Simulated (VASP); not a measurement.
Input of a VASP 6.6.1 run:

INCAR

```
SYSTEM = Cu
PREC = Accurate
ENCUT = 520
EDIFF = 1E-6
ISMEAR = -1
SIGMA = 0.02
LREAL = .False.
LASPH = .True.
NELM = 100
ALGO = Fast
ISIF = 2
LWAVE = .False.
LCHARG = .True.
GGA = PE
IVDW = 13
LELF = .True.
LVHAR = .True.
NBANDS = 42
```

The input KPOINTS:

```
regular mesh
0
Gamma
  12 12 2
  0 0 0
```

File POSCAR:

```
Cu
1.0
    2.5202392238      0.0000000000      0.0000000000
   -1.2601196119      2.1825911915      0.0000000000
    0.0000000000      0.0000000000     24.7383462600
Cu
6
Direct
    0.3333333333      0.6666666667      0.7103855800
    0.6666666667      0.3333333333      0.5420091400
    0.0000000000      0.0000000000      0.6262355500
    0.3333333333      0.6666666667      0.4579908600
    0.6666666667      0.3333333333      0.2896144200
    0.0000000000      0.0000000000      0.3737644500
```

Potentials or basis: VASP PAW PBE potentials, release 64 (Cu).

The run is started by

```console
$ cat potpaw_PBE.64/Cu/POTCAR > POTCAR
$ mpirun -np 1 vasp_std > vasp.out
```

(1) Predict the largest force.

(2) Estimate the band gap on the k mesh.

(3) Estimate the dispersion energy per atom.

Answers

(1) 0.067 eV/Å.

(2) zero (bands 33 and 34 overlap by 5.20 eV).

(3) -0.492 eV.

Caveat: there is no dipole correction, which matters where the two faces differ.

The PBE+D4 single point behind this (6 atoms in its input) took 6.7 min of wall time on one MPI rank of AMD EPYC 7R43 (Zen 3). The host was shared with other jobs.
